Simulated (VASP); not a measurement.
Runs of VASP 6.6.1 on CmAs. The structure is that of space group Fm-3m (No. 225), or close to it. The cells are those of the table. 

| cell | k mesh | gap on the mesh (eV) | pressure (GPa) | moment (μB) |
| --- | --- | --- | --- | --- |
| a = 4.281 Å, angles 60.0°, 2 atoms | 4 × 4 × 4 | none | -2.7 | 7.00 |
| a = 4.251 Å, angles 60.0°, 2 atoms | 6 × 6 × 6 | none | -2.1 | 7.00 |
| a = 4.211 Å, angles 60.0°, 2 atoms | 6 × 6 × 6 | none | -0.1 | (b) |
| a = 4.229 Å, angles 60.0°, 2 atoms | 6 × 6 × 6 | none | -0.6 | 6.99 |
| a = 4.256 Å, angles 60.0°, 2 atoms | 6 × 6 × 6 | none | -2.3 | 7.00 |
| a = 4.144 Å, angles 60.0°, 2 atoms | 6 × 6 × 6 | none | (a) | 6.97 |
| a = 4.173 Å, angles 60.0°, 2 atoms | 6 × 6 × 6 | none | 1.8 | 6.97 |

Alike in all rows: task single point; level PBE+U; potentials or basis VASP PAW PBE potentials, release 64 (Cm, As); spin collinear; Cm f U = 2.0 eV; cutoff (eV) 500; smearing gaussian 0.05 eV.

Estimate the missing entries.

(a) 3.4; (b) 6.98.

Caveats: some runs use coarse meshes; the magnetic or orbital state may not be the lowest; spin-orbit coupling is left out, which moves the levels of the heavy elements; the U is typed as a test and isn't derived for this compound; the cell stands under pressure (at least some runs).

A k mesh can miss the band edges, and the runs leave out spin-orbit coupling on As, Cm.

A gap of «none» marks levels without a gap at the run's occupations.

Time and hardware: 7 timed runs behind this (PBE+U single point; inputs of 2 atoms) took 2 to 2.9 min of wall time each (median 2.6 min), on one MPI rank of Intel Xeon 8259CL. Launch command: `mpirun -np 1 vasp_std > vasp.out`. The hosts were shared with other jobs, which can slow a run.
